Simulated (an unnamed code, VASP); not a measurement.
**One calculation of SiHC, two programs**

```
CELL_PARAMETERS angstrom
3.12662 0.00032 0.01232
-0.00087 5.31882 0.01603
-0.03691 -0.02030 8.56705
ATOMIC_POSITIONS crystal
Si 0.95815 0.02410 0.04221
Si 0.45825 0.52486 0.11306
Si 0.45840 0.52480 0.39584
Si 0.95854 0.02102 0.54296
H 0.95866 0.03645 0.71841
H 0.95806 0.62639 0.90062
H 0.95832 0.23349 0.32256
H 0.45838 0.95185 0.34996
C 0.45817 0.18355 0.06208
C 0.95818 0.67572 0.02623
C 0.95842 0.33482 0.43713
C 0.45847 0.86292 0.46750
```

Change from the starting cell: the structure that the rattled cell fell into.

Alike in both runs: functional PBE; k mesh 6 × 4 × 2; occupations gaussian, width 0.1 eV; no spin polarisation.

The unnamed code relaxed the structure, and its values are those at the end. VASP's run is a single point on that final structure, the one shown.

|  | VASP | unnamed code |
| --- | --- | --- |
| version | VASP 6.6.1 | unnamed code |
| potentials or method | VASP PAW PBE potentials, release 64 (Si, H, C), cutoff 600 eV | scalar-relativistic, plane waves, PAW |
| valence electrons in the cell | 36 | 36 |

VASP gave:

* gap on the k mesh at the Fermi level (eV): 1.34
* least direct gap on the mesh (eV): 1.58
* pressure (GPa): 0.0
* rms of the force components (eV/Å): 0.009

Question: Which values does the unnamed code return?

Answer: gap on the k mesh at the Fermi level (eV): 1.34; least direct gap on the mesh (eV): 1.59; pressure (GPa): 0.1; rms of the force components (eV/Å): 0.005.

The functional is the same, so the differences come from potentials, cutoffs and numerics.

Run times:

|  | unnamed code | VASP |
| --- | --- | --- |
| wall time | 61 s | not given |
| run on | 1 thread | 1 core |
| processor | Intel Xeon at 2.7 GHz | AMD EPYC 7R13 |
| launch command | `dft run input.yaml --threads 1 --pin off --max-ram 2560MiB --backend cpu --events-out ev --progress --plain --runs-dir out` | `mpirun -np 1 vasp_std > vasp.out` |

Each time is that of a single run on a shared host, so it is rough. The unnamed code's time covers its whole relaxation, of 6 steps. The unnamed code was a development build. These times show the scale of the cost.
